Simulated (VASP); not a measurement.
# Ti (I4/mmm) in VASP: single point with LDA

Aim: the single point of Ti with LDA.

Program: VASP 6.6.1. These are calculated values, not measurements. Logs are shortened: lines on timing, memory, paths and dates and some standing lists are left out, and cuts for length are marked.

## 1. The cell of the first run

It takes space group I4/mmm (No. 139, tetragonal). The conventional cell has a = 2.871 Å, b = 2.871 Å, c = 3.979 Å, α = 90.00°, β = 90.00°, γ = 90.00°. Ti (site symmetry 4/mmm) has 12 Ti at 2.84 to 2.87 Å within 3.7 Å.

## 2. Single point, LDA (zz strain of -2 %)

File INCAR:

```
ALGO = Normal
EDIFF = 1E-6
ENCUT = 500
GGA_COMPAT = F
ISIF = 2
ISMEAR = -1
LASPH = T
LCHARG = F
LREAL = F
LWAVE = F
NBANDS = 12
NELM = 120
PREC = Accurate
SIGMA = 0.05
```

File KPOINTS:

```
k-points
0
Gamma
  14 14 14
```

File POSCAR:

```
Ti
1.0
    0.0000000000      2.0300000000      1.9894000000
    2.0300000000      0.0000000000      1.9894000000
    2.0300000000      2.0300000000      0.0000000000
Ti
1
Direct
    0.0000000000      0.0000000000      0.0000000000
```

Potentials or basis: VASP PAW LDA potentials, release 64 (Ti_sv).

Command:

```sh
$ cat potpaw_LDA.64/Ti_sv/POTCAR > POTCAR
$ mpirun -np 1 vasp_std > vasp.out
```

OUTCAR:

```text
EDIFF = 1E-6
   ENCUT = 500
   ISIF = 2
   ISMEAR = -1
   LASPH = T
   LREAL = F
   NELM = 120
   PREC = Accurate

 ion  position               nearest neighbor table
   1  0.000  0.000  0.000-

  LATTYP: Found a body centered tetragonal cell.
 ALAT       =     2.8708535316
 C/A-ratio  =     1.3859292911

  Lattice vectors:

 A1 = (   0.0000000000,  -2.0300000000,  -1.9894000000)
 A2 = (   0.0000000000,   2.0300000000,  -1.9894000000)
 A3 = (   2.0300000000,   0.0000000000,   1.9894000000)

Analysis of symmetry for initial positions (statically):
=====================================================================
 Subroutine PRICEL returns:
 Original cell was already a primitive cell.

 Routine SETGRP: Setting up the symmetry group for a
 body centered tetragonal supercell.

 Subroutine GETGRP returns: Found 16 space group operations
 (whereof 16 operations were pure point group operations)
 out of a pool of 16 trial point group operations.

The static configuration has the point symmetry D_4h.

Analysis of symmetry for dynamics (positions and initial velocities):
=====================================================================
 Subroutine PRICEL returns:
 Original cell was already a primitive cell.

 Routine SETGRP: Setting up the symmetry group for a
 body centered tetragonal supercell.

 Subroutine GETGRP returns: Found 16 space group operations
 (whereof 16 operations were pure point group operations)
 out of a pool of 16 trial point group operations.

The dynamic configuration has the point symmetry D_4h.

 Subroutine INISYM returns: Found 16 space group operations
 (whereof 16 operations are pure point group operations),
 and found     1 'primitive' translations

----------------------------------------------------------------------------------------

                                     Primitive cell

  volume of cell :      16.3962

  direct lattice vectors                    reciprocal lattice vectors
     0.000000000  2.030000000  1.989400000    -0.246305419  0.246305419  0.251332060
     2.030000000  0.000000000  1.989400000     0.246305419 -0.246305419  0.251332060
     2.030000000  2.030000000  0.000000000     0.246305419  0.246305419 -0.251332060

  length of vectors
     2.842289985  2.842289985  2.870853532     0.429535241  0.429535241  0.429535241

  position of ions in fractional coordinates (direct lattice)
     0.000000000  0.000000000  0.000000000

  ion indices of the primitive-cell ions
   primitive index   ion index
                 1           1

----------------------------------------------------------------------------------------

 KPOINTS: k-points

Automatic generation of k-mesh.
 Grid dimensions read from file:
 generate k-points for:   14   14   14

 Generating k-lattice:

  Cartesian coordinates                     Fractional coordinates (reciprocal lattice)
    -0.017593244  0.017593244  0.017952290     0.071428571  0.000000000  0.000000000
     0.017593244 -0.017593244  0.017952290     0.000000000  0.071428571  0.000000000
     0.017593244  0.017593244 -0.017952290     0.000000000  0.000000000  0.071428571

  Length of vectors
     0.030681089  0.030681089  0.030681089

  Shift w.r.t. Gamma in fractional coordinates (k-lattice)
     0.000000000  0.000000000  0.000000000

 Subroutine IBZKPT returns following result:
 ===========================================

 Found    244 irreducible k-points:

 Following reciprocal coordinates:
            Coordinates               Weight
  0.000000  0.000000  0.000000      1.000000
  0.071429  0.000000  0.000000      8.000000
  0.142857  0.000000  0.000000      8.000000
  0.214286  0.000000  0.000000      8.000000
  0.285714  0.000000  0.000000      8.000000
  0.357143  0.000000  0.000000      8.000000
[... 16 lines left out ...]
  0.214286  0.142857  0.000000      8.000000
  0.285714  0.142857  0.000000      8.000000
 [... further k-points ...]
   k-points           NKPTS =    244   k-points in BZ     NKDIM =    244   number of bands    NBANDS=     12
   number of dos      NEDOS =    301   number of ions     NIONS =      1
   total plane-waves  NPLWV =  13824
   dimension x,y,z NGX =    24 NGY =   24 NGZ =   24
   dimension x,y,z NGXF=    48 NGYF=   48 NGZF=   48
   ions per type =               1
   NGX,Y,Z   is equivalent  to a cutoff of  14.04, 14.04, 13.90 a.u.
   NGXF,Y,Z  is equivalent  to a cutoff of  28.08, 28.08, 27.80 a.u.
 SYSTEM =  unknown system
   PREC   = accura    normal or accurate (medium, high low for compatibility)
   ISTART =      0    job   : 0-new  1-cont  2-samecut
   ICHARG =      2    charge: 1-file 2-atom 10-const
   ISPIN  =      1    spin polarized calculation?
   LNONCOLLINEAR =      F non collinear calculations
   LSORBIT =      F    spin-orbit coupling
   LASPH  =      T    aspherical Exc in radial PAW
   ENCUT  =  500.0 eV  36.75 Ry    6.06 a.u.   5.18  5.18  5.23*2*pi/ulx,y,z
   NELM   =    120;   NELMIN=  2; NELMDL= -5     # of ELM steps
   EDIFF  = 0.1E-05   stopping-criterion for ELM
   LREAL  =      F    real-space projection
   EDIFFG = 0.1E-04   stopping-criterion for IOM
   NSW    =      0    number of steps for IOM
   IBRION =     -1    ionic relax: 0-MD 1-quasi-New 2-CG
   NFREE  =      0    steps in history (QN), initial steepest desc. (CG)
   ISIF   =      2    stress and relaxation
   ISYM   =      2    0-nonsym 1-usesym 2-fastsym
   POTIM  = 0.5000    time-step for ionic-motion
   TEBEG  =    0.0;   TEEND  =   0.0 temperature during run
   PSTRESS=    0.0 pullay stress
   NELECT =      12.0000    total number of electrons
   NUPDOWN=      -1.0000    fix difference up-down
   EMIN   =  10.00;   EMAX   =-10.00  energy-range for DOS
   EFERMI =   0.00;   METHOD = LEGACY
   ISMEAR =    -1;   SIGMA  =   0.05  broadening in eV -4-tet -1-fermi 0-gaus
   EFERMI_NEDOS =   21; number of points for ismear=-14 and -15
   IALGO  =     38    algorithm
   IMIX   =      4    mixing-type and parameters
     AMIX     =   0.40;   BMIX     =  1.00
     AMIX_MAG =   1.60;   BMIX_MAG =  1.00
  volume/ion in A,a.u.               =      16.40       110.65
  Fermi-wavevector in a.u.,A,eV,Ry     =   1.475323  2.787957 29.614151  2.176579
  Thomas-Fermi vector in A             =   2.589986
   LORBIT       =      0    0 simple, 1 ext, 2 COOP (PROOUT), +10 PAW based schemes
   GGA     = CA    functional components
   LHFCALC =     F    Hartree Fock is set to
   AEXX    =    0.0000 exact exchange contribution
   IVDW    =     0    specifies the selected vdW correction
   LEPSILON=     F    determine dielectric tensor
   LRPA    =     F    only Hartree local field effects (RPA)
 non-spin polarized calculation
  energy-cutoff  :      500.00
  volume of cell :       16.40
 maximum number of plane-waves:       436
 NGX is ok and might be reduce to    24

 number of electron      12.0000001 magnetization

 Free energy of the ion-electron system (eV)
  ---------------------------------------------------
  ext. energy  EPLUGINS =         0.00000000
  ---------------------------------------------------
  free energy    TOTEN  =        -8.50110697 eV

  energy without entropy =       -8.48662831  energy(sigma->0) =       -8.49386764

 E-fermi :   8.6015     XC(G=0): -12.0628

 val. band max:        8.5960208234   @ k =  -0.2857   0.1429   0.4286
 cond. band min:       8.6062253038   @ k =  -0.2857  -0.0000   0.2143
 fundamental gap:      0.0102044804
 Fermi energy:         8.6015123222

 k-point     1 :       0.0000    0.0000    0.0000
  band No.  band energies     occupation
      1     -47.3208      2.00000
      2     -23.4753      2.00000
      3     -23.4753      2.00000
      4     -23.4718      2.00000
      5       2.4634      2.00000
      6       9.4309      0.00000
      7       9.4309      0.00000
      8       9.5996      0.00000
      9      11.1241      0.00000
     10      11.3200      0.00000
     11      24.2802      0.00000
     12      28.7812      0.00000

 k-point     2 :       0.0714    0.0000    0.0000
  band No.  band energies     occupation
      1     -47.3128      2.00000
      2     -23.5171      2.00000
      3     -23.4811      2.00000
      4     -23.4777      2.00000
      5       2.6381      2.00000
      6       9.3573      0.00000
      7       9.4944      0.00000
      8       9.6291      0.00000
      9      11.0869      0.00000
     10      11.2744      0.00000
     11      24.4390      0.00000
     12      27.7002      0.00000

 k-point     3 :       0.1429    0.0000    0.0000
  band No.  band energies     occupation
      1     -47.2904      2.00000
      2     -23.6362      2.00000
      3     -23.4974      2.00000
      4     -23.4909      2.00000
      5       3.1395      2.00000
      6       9.0993      0.00009
      7       9.6353      0.00000
      8       9.7627      0.00000
      9      11.0347      0.00000
     10      11.1906      0.00000
     11      24.5806      0.00000
     12      25.8628      0.00000
[... 286 lines left out ...]
 k-point    23 :       0.2143    0.1429    0.0000
  band No.  band energies     occupation
      1     -47.2539      2.00000
      2     -23.7439      2.00000
      3     -23.5630      2.00000
      4     -23.5528      2.00000
      5       3.9451      2.00000
      6       8.5943      1.07180
      7       9.9722      0.00000
      8      10.0407      0.00000
      9      10.5730      0.00000
     10      11.4746      0.00000
     11      24.7483      0.00000
     12      25.5620      0.00000

 k-point    24 :       0.2857    0.1429    0.0000
  band No.  band energies     occupation
      1     -47.2220      2.00000
      2     -23.8976      2.00000
      3     -23.5921      2.00000
      4     -23.5738      2.00000
      5       4.7077      2.00000
      6       8.3002      1.99518
      7       9.7088      0.00000
      8      10.0952      0.00000
      9      10.9903      0.00000
     10      11.7404      0.00000
     11      22.8088      0.00000
     12      25.2894      0.00000

 [... further k-points ...]

------------------------ aborting loop because EDIFF is reached ----------------------------------------

  FORCE on cell =-STRESS in cart. coord.  units (eV):
  Direction    XX          YY          ZZ          XY          YZ          ZX
  --------------------------------------------------------------------------------------
  -------------------------------------------------------------------------------------
  Total       -0.3121018     -0.3121018     -0.2550905      0.0000000      0.0000000      0.0000000
  in kB      -30.4973924    -30.4973924    -24.9264658      0.0000000      0.0000000      0.0000000
  external PRESSURE =     -28.6404168 kB  Pullay stress =       0.0000000 kB

 VOLUME and BASIS-vectors are now :
 -----------------------------------------------------------------------------
  energy-cutoff  :      500.00
  volume of cell :       16.40
      direct lattice vectors                 reciprocal lattice vectors
     0.000000000  2.030000000  1.989400000    -0.246305419  0.246305419  0.251332060
     2.030000000  0.000000000  1.989400000     0.246305419 -0.246305419  0.251332060
     2.030000000  2.030000000  0.000000000     0.246305419  0.246305419 -0.251332060

 POSITION                                       TOTAL-FORCE (eV/Angst)
 -----------------------------------------------------------------------------------
      0.00000      0.00000      0.00000         0.000000      0.000000      0.000000
 -----------------------------------------------------------------------------------
    total drift:                                0.000000      0.000000     -0.000000

  FREE ENERGIE OF THE ION-ELECTRON SYSTEM (eV)
  ---------------------------------------------------
  free  energy   TOTEN  =        -8.5011069733 eV

  energy  without entropy=       -8.4866283147  energy(sigma->0) =       -8.49386764
```

Run time: 23 s. Hardware: 1 thread of Intel Xeon 8481C, shared host; peak memory 0.16 GiB.

Results:

```
Free energy            : -8.5011 eV
Pressure               : -2.9 GPa
Band gap on the k mesh : zero (bands 6 and 7 overlap by 1.30 eV)
```

Caveat: the cell differs from its parent crystal (zz strain of -2 %).
